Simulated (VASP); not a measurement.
Se: electric field gradients with LDA

Crystal: Se.

```
Se
1.0
     4.26626    0.00000    0.00000
    -2.13313    3.69469    0.00000
     0.00000    0.00000    4.84841
Se
3
Direct
  0.21700 0.00000 0.16667
  0.00000 0.21700 0.83333
  0.78300 0.78300 0.50000
```

```json
{"Program": "VASP 6.6.1", "Task": "electric field gradients", "Functional": "LDA", "Potentials or basis": "VASP PAW LDA potentials, release 64 (Se)", "Cutoff": "520 eV", "k mesh": "8 × 8 × 6", "Occupations": "fermi-dirac, width 0.03 eV", "Spin": "no spin polarisation", "Dipole correction": "no", "Further INCAR settings": "ALGO = Normal; EDIFF = 1e-08; NBANDS = 16"}
```

```json
{
  "Pressure": "6.2 GPa",
  "Largest force": "1.795 eV/Å",
  "Band gap on the k mesh": "1.08 eV (least direct gap 1.14 eV)",
  "Largest electric field gradient by atom": "Se -467.7 V/Å²"
}
```

Forces on the atoms (eV/Å):
```
Se   1.795  0.000  0.000
Se  -0.898  1.555  0.000
Se  -0.898 -1.555  0.000
```

Stress tensor (GPa, compression positive):
```
4.39 0.00 0.00
0.00 4.39 0.00
0.00 0.00 9.68
```

Levels at points of the mesh, in eV from the valence-band top:
```
           k point  band 6  band 7  band 8  band 9  band 10  band 11  band 12  band 13
(0.00, 0.00, 0.00)   -4.16   -2.46   -2.46   -0.49     2.04     2.04     2.36     5.85
(0.50, 0.00, 0.00)   -3.80   -3.24   -2.16   -1.20     1.99     2.58     4.56     5.00
(0.00, 0.00, 0.50)   -3.74   -1.82   -1.82   -1.38     1.18     1.24     1.24     5.79
(0.50, 0.00, 0.50)   -4.70   -2.15   -1.65    0.00     1.54     2.76     3.23     6.02
```

Electric field gradients, principal values (V/Å²):
| atom | least | middle | greatest (by size) |
| --- | --- | --- | --- |
| 1 Se | 137.050 | 330.629 | -467.679 |
| 2 Se | 137.050 | 330.629 | -467.679 |
| 3 Se | 137.049 | 330.629 | -467.679 |

Wall time 25 s on 1 thread of Intel Xeon 8481C, with other jobs on the host, peak memory 0.18 GiB.

Caveat: the stress differs along the axes, from 4 to 10 GPa; without QUAD_EFG the Cq values of the log hold for a quadrupole moment of 1 mb, not for the nuclei; forces of over 1 eV/Å act on the atoms, so gaps and moduli don't describe the material at rest. A k mesh can miss the band edges.
